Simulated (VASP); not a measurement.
# WS2 (R3m) in VASP: dielectric tensor with LDA+U

Aim: the dielectric tensor of WS2 with LDA+U.

Program: VASP 6.6.1. These are calculated values, not measurements. Logs are shortened: lines on timing, memory, paths and dates and some standing lists are left out, and cuts for length are marked.

## Step 1: The cell of the first run

It takes space group R3m (No. 160, trigonal). The conventional cell has a = 3.158 Å, b = 3.158 Å, c = 18.490 Å, α = 90.00°, β = 90.00°, γ = 120.00°. Within 3.2 Å of W (site symmetry 3m) lie 6 S at 2.39 to 2.42 Å and 6 W at 3.16 Å. Within 3.2 Å of S (site symmetry 3m) lie 3 W at 2.42 Å and 7 S at 3.13 to 3.16 Å. S (site symmetry 3m) has 3 W at 2.39 Å and 7 S at 3.13 to 3.16 Å within 3.2 Å.

## Step 2: Dielectric tensor, LDA+U

Input file INCAR:

```
PREC     = Accurate       # precision mode
ENCUT    = 520            # plane-wave cutoff, eV
EDIFF    = 1E-8           # SCF threshold, eV
ISMEAR   = 0              # smearing method
SIGMA    = 0.01           # smearing width, eV
LREAL    = False          # projectors in reciprocal space
LASPH    = True           # aspherical terms in the spheres
NELM     = 150            # most SCF steps
ALGO     = Normal         # electronic algorithm
ISIF     = 2              # what is computed and relaxed
LWAVE    = False          # write WAVECAR
LCHARG   = False          # write CHGCAR
LMAXMIX  = 4              # l up to which the mixer works
LDAU     = True           # DFT+U
LDAUTYPE = 2            
LDAUL    = 2 -1           # shell
LDAUU    = 3 0            # U, eV
LDAUJ    = 0 0          
LDAUPRINT= 1            
LEPSILON = True           # dielectric tensor by DFPT
```

Input file KPOINTS:

```
Automatic mesh
0
Gamma
  10 10 10
```

Input file POSCAR:

```
WS2
1.0
    1.5790000000      0.9116360751      6.1633333333
   -1.5790000000      0.9116360751      6.1633333333
    0.0000000000     -1.8232721501      6.1633333333
W S
1 2
Direct
    0.0000000000      0.0000000000      0.0000000000
    0.5810000000      0.5810000000      0.5810000000
    0.7503000000      0.7503000000      0.7503000000
```

Potentials or basis: VASP PAW LDA potentials, release 64 (W_sv, S).

On the command line:

```bash
> cat potpaw_LDA.64/W_sv/POTCAR potpaw_LDA.64/S/POTCAR > POTCAR
> mpirun -np 1 vasp_std > vasp.out
```

OUTCAR:

```text
PREC = Accurate
   ENCUT = 520
   EDIFF = 1E-8
   ISMEAR = 0
   LREAL = False
   LASPH = True
   NELM = 150
   ISIF = 2
   LEPSILON = True

 ion  position               nearest neighbor table
   1  0.000  0.000  0.000-   3 2.39   3 2.39   3 2.39   2 2.42   2 2.42   2 2.42
   2  0.581  0.581  0.581-   1 2.42   1 2.42   1 2.42
   3  0.750  0.750  0.750-   1 2.39   1 2.39   1 2.39

  LATTYP: Found a trigonal (rhomboedric) cell.
 ALAT       =     6.4273633094
 COS(alpha) =     0.8792940837

  Lattice vectors:

 A1 = (   1.5790000000,   0.9116360751,   6.1633333333)
 A2 = (  -1.5790000000,   0.9116360751,   6.1633333333)
 A3 = (   0.0000000000,  -1.8232721501,   6.1633333333)

Analysis of symmetry for initial positions (statically):
=====================================================================
 Subroutine PRICEL returns:
 Original cell was already a primitive cell.

 Routine SETGRP: Setting up the symmetry group for a
 trigonal (rhombohedral) supercell.

 Subroutine GETGRP returns: Found  6 space group operations
 (whereof  6 operations were pure point group operations)
 out of a pool of 12 trial point group operations.

The static configuration has the point symmetry C_3v.

Analysis of symmetry for dynamics (positions and initial velocities):
=====================================================================
 Subroutine PRICEL returns:
 Original cell was already a primitive cell.

 Routine SETGRP: Setting up the symmetry group for a
 trigonal (rhombohedral) supercell.

 Subroutine GETGRP returns: Found  6 space group operations
 (whereof  6 operations were pure point group operations)
 out of a pool of 12 trial point group operations.

The dynamic configuration has the point symmetry C_3v.

 Subroutine INISYM returns: Found  6 space group operations
 (whereof  6 operations are pure point group operations),
 and found     1 'primitive' translations

----------------------------------------------------------------------------------------

                                     Primitive cell

  volume of cell :      53.2317

  direct lattice vectors                    reciprocal lattice vectors
     1.579000000  0.911636075  6.163333333     0.316656111  0.182821491  0.054083288
    -1.579000000  0.911636075  6.163333333    -0.316656111  0.182821491  0.054083288
     0.000000000 -1.823272150  6.163333333     0.000000000 -0.365642982  0.054083288

  length of vectors
     6.427363309  6.427363309  6.427363309     0.369621147  0.369621147  0.369621147

  position of ions in fractional coordinates (direct lattice)
     0.000000000  0.000000000  0.000000000
     0.581000000  0.581000000  0.581000000
     0.750300000  0.750300000  0.750300000

  ion indices of the primitive-cell ions
   primitive index   ion index
                 1           1
                 2           2
                 3           3

----------------------------------------------------------------------------------------

 KPOINTS: Automatic mesh

Automatic generation of k-mesh.
 Grid dimensions read from file:
 generate k-points for:   10   10   10

 Generating k-lattice:

  Cartesian coordinates                     Fractional coordinates (reciprocal lattice)
     0.031665611  0.018282149  0.005408329     0.100000000  0.000000000  0.000000000
    -0.031665611  0.018282149  0.005408329     0.000000000  0.100000000  0.000000000
     0.000000000 -0.036564298  0.005408329     0.000000000  0.000000000  0.100000000

  Length of vectors
     0.036962115  0.036962115  0.036962115

  Shift w.r.t. Gamma in fractional coordinates (k-lattice)
     0.000000000  0.000000000  0.000000000

 Subroutine IBZKPT returns following result:
 ===========================================

 Found    116 irreducible k-points:

 Following reciprocal coordinates:
[... 98 lines left out ...]
spin component  2

  0.3415 -0.0000  0.0000  0.0022  0.0000
 -0.0000  0.3285  0.0000 -0.0000  0.0022
  0.0000  0.0000  0.3647 -0.0000  0.0000
  0.0022 -0.0000 -0.0000  0.3285  0.0000
  0.0000  0.0022  0.0000  0.0000  0.3415

 occupancies and eigenvectors

  o =  0.3281  v = -0.1638  0.0000  0.0000  0.9865 -0.0000  0.0000  0.0000  0.0000  0.0000  0.0000      0.0000  0.0000  0.0000  0.0000  0.0000  0.0000  0.0000  0.0000  0.0000  0.0000
  o =  0.3281  v =  0.0000  0.0000  0.0000  0.0000  0.0000 -0.1638  0.0000  0.0000  0.9865 -0.0000      0.0000  0.0000  0.0000  0.0000  0.0000  0.0000  0.0000  0.0000  0.0000  0.0000
  o =  0.3281  v =  0.0000  0.9865 -0.0000 -0.0000 -0.1638  0.0000  0.0000  0.0000  0.0000  0.0000      0.0000  0.0000  0.0000  0.0000  0.0000  0.0000  0.0000  0.0000  0.0000  0.0000
  o =  0.3281  v =  0.0000  0.0000  0.0000  0.0000  0.0000  0.0000  0.9865 -0.0000 -0.0000 -0.1638      0.0000  0.0000  0.0000  0.0000  0.0000  0.0000  0.0000  0.0000  0.0000  0.0000
  o =  0.3419  v = -0.0000  0.1638 -0.0000 -0.0000  0.9865  0.0000  0.0000  0.0000  0.0000  0.0000      0.0000  0.0000  0.0000  0.0000  0.0000  0.0000  0.0000  0.0000  0.0000  0.0000
  o =  0.3419  v =  0.0000  0.0000  0.0000  0.0000  0.0000 -0.0000  0.1638 -0.0000 -0.0000  0.9865      0.0000  0.0000  0.0000  0.0000  0.0000  0.0000  0.0000  0.0000  0.0000  0.0000
  o =  0.3419  v =  0.0000  0.0000  0.0000  0.0000  0.0000  0.9865  0.0000  0.0000  0.1638  0.0000      0.0000  0.0000  0.0000  0.0000  0.0000  0.0000  0.0000  0.0000  0.0000  0.0000
  o =  0.3419  v =  0.9865  0.0000  0.0000  0.1638  0.0000  0.0000  0.0000  0.0000  0.0000  0.0000      0.0000  0.0000  0.0000  0.0000  0.0000  0.0000  0.0000  0.0000  0.0000  0.0000
  o =  0.3647  v =  0.0000 -0.0000 -1.0000  0.0000 -0.0000  0.0000  0.0000  0.0000  0.0000  0.0000      0.0000  0.0000  0.0000  0.0000  0.0000  0.0000  0.0000  0.0000  0.0000  0.0000
  o =  0.3647  v =  0.0000  0.0000  0.0000  0.0000  0.0000  0.0000 -0.0000 -1.0000  0.0000 -0.0000      0.0000  0.0000  0.0000  0.0000  0.0000  0.0000  0.0000  0.0000  0.0000  0.0000

--------------------------------------- Ionic step        1  -------------------------------------------

 number of electron      26.0000001 magnetization

 E-fermi :   7.6785     XC(G=0): -11.2416

 val. band max:        7.4581182195   @ k =   0.5000   0.5000   0.5000
 cond. band min:       8.4588495515   @ k =  -0.2000   0.2000   0.0000
 fundamental gap:      1.0007313319
 Fermi energy:         7.6785073681

 k-point     1 :       0.0000    0.0000    0.0000
  band No.  band energies     occupation
      1     -67.1761      2.00000
      2     -31.6766      2.00000
      3     -31.5016      2.00000
      4     -31.5016      2.00000
      5      -8.2143      2.00000
      6      -6.1720      2.00000
[... 457 lines left out ...]
      4     -31.5883      2.00000
      5      -6.3699      2.00000
      6      -5.7291      2.00000
[... 9 lines left out ...]
     16      10.6262      0.00000
     17      11.5106      0.00000

 [... further k-points ...]

  FORCE on cell =-STRESS in cart. coord.  units (eV):
  Direction    XX          YY          ZZ          XY          YZ          ZX
  --------------------------------------------------------------------------------------
  -------------------------------------------------------------------------------------
  Total       -0.3574380     -0.3574380     -0.1136257      0.0000000     -0.0000000      0.0000000
  in kB      -10.7582273    -10.7582273     -3.4199262      0.0000000     -0.0000000      0.0000000
  external PRESSURE =      -8.3121269 kB  Pullay stress =       0.0000000 kB

 VOLUME and BASIS-vectors are now :
 -----------------------------------------------------------------------------
  energy-cutoff  :      520.00
  volume of cell :       53.23
      direct lattice vectors                 reciprocal lattice vectors
     1.579000000  0.911636075  6.163333333     0.316656111  0.182821491  0.054083288
    -1.579000000  0.911636075  6.163333333    -0.316656111  0.182821491  0.054083288
     0.000000000 -1.823272150  6.163333333     0.000000000 -0.365642982  0.054083288

 POSITION                                       TOTAL-FORCE (eV/Angst)
 -----------------------------------------------------------------------------------
      0.00000      0.00000      0.00000         0.000000     -0.000000     -0.604461
      0.00000      0.00000     10.74269         0.000000      0.000000      0.258708
      0.00000      0.00000     13.87305         0.000000      0.000000      0.345753
 -----------------------------------------------------------------------------------
    total drift:                                0.000000     -0.000000      0.000021

  FREE ENERGIE OF THE ION-ELECTRON SYSTEM (eV)
  ---------------------------------------------------
  free  energy   TOTEN  =       -22.8534014214 eV

  energy  without entropy=      -22.8534014214  energy(sigma->0) =      -22.85340142

 HEAD OF MICROSCOPIC STATIC DIELECTRIC TENSOR (INDEPENDENT PARTICLE, excluding Hartree and local field effects)
 ------------------------------------------------------
          14.685732     0.000000     0.000000
           0.000000    14.685732     0.000000
           0.000000     0.000000     9.489362
 ------------------------------------------------------

 Free energy of the ion-electron system (eV)
  ---------------------------------------------------
  ---------------------------------------------------
  free energy    TOTEN  =        -2.12763714 eV

  energy without entropy =       -2.12763714

------------------------ aborting loop because EDIFF is reached ----------------------------------------

--------------------------------------- Ionic step        2  -------------------------------------------

------------------------ aborting loop because EDIFF is reached ----------------------------------------

--------------------------------------- Ionic step        3  -------------------------------------------

 Free energy of the ion-electron system (eV)
  ---------------------------------------------------
  ---------------------------------------------------
  free energy    TOTEN  =        -0.83701426 eV

  energy without entropy =       -0.83701426

------------------------ aborting loop because EDIFF is reached ----------------------------------------

 PIEZOELECTRIC TENSOR FIELD DIRECTION 3  (e Angst)
 -----------------------------------------------------------------------------
     0.02150 -0.00000 -0.00000           ( -0.00359 -0.00000 -0.00000)
     0.00000  0.02150 -0.00000           (  0.00000 -0.00359 -0.00000)
     0.00000 -0.00000 -0.16004           ( -0.00000 -0.00000 -0.00765)

 PIEZOELECTRIC TENSOR FIELD DIRECTION 3  (C/m^2)
 -----------------------------------------------------------------------------
     0.00647 -0.00000 -0.00000
     0.00000  0.00647 -0.00000
     0.00000 -0.00000 -0.04817

 MACROSCOPIC STATIC DIELECTRIC TENSOR (including local field effects in DFT)
 ------------------------------------------------------
          14.658782     0.000000     0.000000
           0.000000    14.658782     0.000000
           0.000000     0.000000     6.418495
 ------------------------------------------------------

 PIEZOELECTRIC TENSOR (including local field effects)  for field in x, y, z        (e  Angst)
          XX          YY          ZZ          XY          YZ          ZX
  --------------------------------------------------------------------------------
  x    -0.00000     0.00000     0.00000    -0.85889     0.00000    -0.08988
  y    -0.85889     0.85889    -0.00000     0.00000    -0.08988     0.00000
  z     0.02150     0.02150    -0.16004     0.00000    -0.00000     0.00000

 PIEZOELECTRIC TENSOR (including local field effects)  for field in x, y, z        (C/m^2)
          XX          YY          ZZ          XY          YZ          ZX
  --------------------------------------------------------------------------------
  x    -0.00000     0.00000     0.00000    -0.25851     0.00000    -0.02705
  y    -0.25851     0.25851    -0.00000     0.00000    -0.02705     0.00000
  z     0.00647     0.00647    -0.04817     0.00000    -0.00000     0.00000

 BORN EFFECTIVE CHARGES (including local field effects) (in |e|, cummulative output)
 ---------------------------------------------------------------------------------
 ion    1
    1    -0.44143     0.00000     0.00000
    2     0.00000    -0.44143    -0.00000
    3     0.00000    -0.00000    -0.41402
 ion    2
    1     0.22244     0.00000     0.00000
    2     0.00000     0.22244     0.00000
    3     0.00000     0.00000     0.15592
 ion    3
    1     0.21899     0.00000     0.00000
    2     0.00000     0.21899     0.00000
    3     0.00000     0.00000     0.25810
```

Wall time 39 min (1 thread of Intel Xeon 6975P-C (Granite Rapids), shared host); peak memory 1.1 GiB.

What came out:

- Band gap on the k mesh: 1.00 eV (least direct gap 2.20 eV)
- Electronic dielectric tensor (diagonal): 14.66, 14.66, 6.42
- Born charges (mean of the diagonal): W -0.43; S +0.20, +0.23 e

Electronic dielectric tensor:
```
14.66  0.00  0.00
 0.00 14.66  0.00
 0.00  0.00  6.42
```

Born effective charge tensors (e):
atom 1, W
```
-0.44  0.00  0.00
 0.00 -0.44  0.00
 0.00  0.00 -0.41
```
atom 2, S
```
0.22 0.00 0.00
0.00 0.22 0.00
0.00 0.00 0.16
```
atom 3, S
```
0.22 0.00 0.00
0.00 0.22 0.00
0.00 0.00 0.26
```

Eigenvalues of the final occupation matrices:
| site | spin | trace | eigenvalues |
| --- | --- | --- | --- |
| site 1 d | 1 | 1.70 | 0.33 0.33 0.34 0.34 0.36 |
| site 1 d | 2 | 1.70 | 0.33 0.33 0.34 0.34 0.36 |

Caveat: spin-orbit coupling is left out, which moves the levels of the heavy elements.
